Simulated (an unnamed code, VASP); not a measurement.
One calculation of SbAu2, two programs

File INCAR:

```
SYSTEM = SbAu2
ALGO = Fast ; EDIFF = 1E-6
EDIFFG = -0.04 ; ENCUT = 600
GGA = PE ; IBRION = 2
ISIF = 3 ; ISMEAR = 0
LASPH = .True. ; LCHARG = .False.
LREAL = .False. ; LWAVE = .False.
NELM = 80 ; NSW = 90
PREC = Accurate ; SIGMA = 0.1
```

KPOINTS

```
k-points
0
Gamma
  4 4 4
  0 0 0
```

POSCAR

```
SbAu2
1.0
    5.2676554000      0.0000000000      0.0000000000
    0.0000000000      5.2676554000      0.0000000000
    0.0000000000      0.0000000000      5.2676554000
Sb Au
2 4
Direct
    0.0000000000      0.0000000000      0.0000000000
    0.5000000000      0.5000000000      0.5000000000
    0.2500000000      0.2500000000      0.2500000000
    0.2500000000      0.7500000000      0.7500000000
    0.7500000000      0.7500000000      0.2500000000
    0.7500000000      0.2500000000      0.7500000000
```

Input for the unnamed code:

```yaml
crystal:
  lattice:
    - [5.2676554, 0.0, 0.0]
    - [0.0, 5.2676554, 0.0]
    - [0.0, 0.0, 5.2676554]
  atoms:
    - { symbol: Sb, position: [0.0, 0.0, 0.0] }
    - { symbol: Sb, position: [0.5, 0.5, 0.5] }
    - { symbol: Au, position: [0.25, 0.25, 0.25] }
    - { symbol: Au, position: [0.25, 0.75, 0.75] }
    - { symbol: Au, position: [0.75, 0.75, 0.25] }
    - { symbol: Au, position: [0.75, 0.25, 0.75] }
basis:
  ecutwfc: 420
kpoints:
  mp_grid: { grid: [4, 4, 4] }
hamiltonian:
  xc: pbe
scf:
  occupations: { method: gaussian, width: 0.1 }
  lower_state_search: "off"
output:
  forces: true
  stress: true
  eigenvalues: true
relax:
  adjacent_minimum: "off"
  f_tol: 0.04
  max_steps: 70
  cell: { stress_tol: 0.4 }
```

Alike in both runs: task relaxation of cell and atoms; functional PBE; k mesh 4 × 4 × 4; occupations gaussian, width 0.1 eV; no spin polarisation.

|  | VASP | unnamed code |
| --- | --- | --- |
| version | VASP 6.6.1 | unnamed code |
| potentials or method | VASP PAW PBE potentials, release 64 (Sb, Au) | scalar-relativistic, plane waves, PAW |
| plane-wave cutoff (eV) | 600 | 420 |
| valence electrons in the cell | 54 | 106 |

VASP gave:

* gap on the k mesh at the Fermi level, each at its own relaxed structure (eV): none
* relaxed volume (Å³/atom): 35.87
* relaxed length of the cell vector where the two differ most in proportion (Å): 5.993

**Question.** What did the unnamed code give for the same quantities?

**Answer.** gap on the k mesh at the Fermi level, each at its own relaxed structure (eV): none; relaxed volume (Å³/atom): 35.73; relaxed length of the cell vector where the two differ most in proportion (Å): 5.985.

A gap of «none» marks a metal or a gap that the smearing closes. VASP's potentials hold 54 valence electrons a cell and the unnamed code's 106, so a difference there can come from the potentials and not from the codes.

Neither program's run includes spin-orbit coupling. Noted on VASP's run: the volume moved by over 15 %.

Time and hardware:

- unnamed code: 51 s of wall time on 1 thread of an Arm Neoverse V2, started by `dft run input.yaml --threads 1 --pin off --max-ram 2560MiB --backend cpu --events-out ev --progress --plain --runs-dir out`.

Each time is that of a single run on a host shared with other jobs, which can slow it. The unnamed code's time covers its whole relaxation, of 8 steps. The unnamed code was a development build. These times show the scale of the cost.
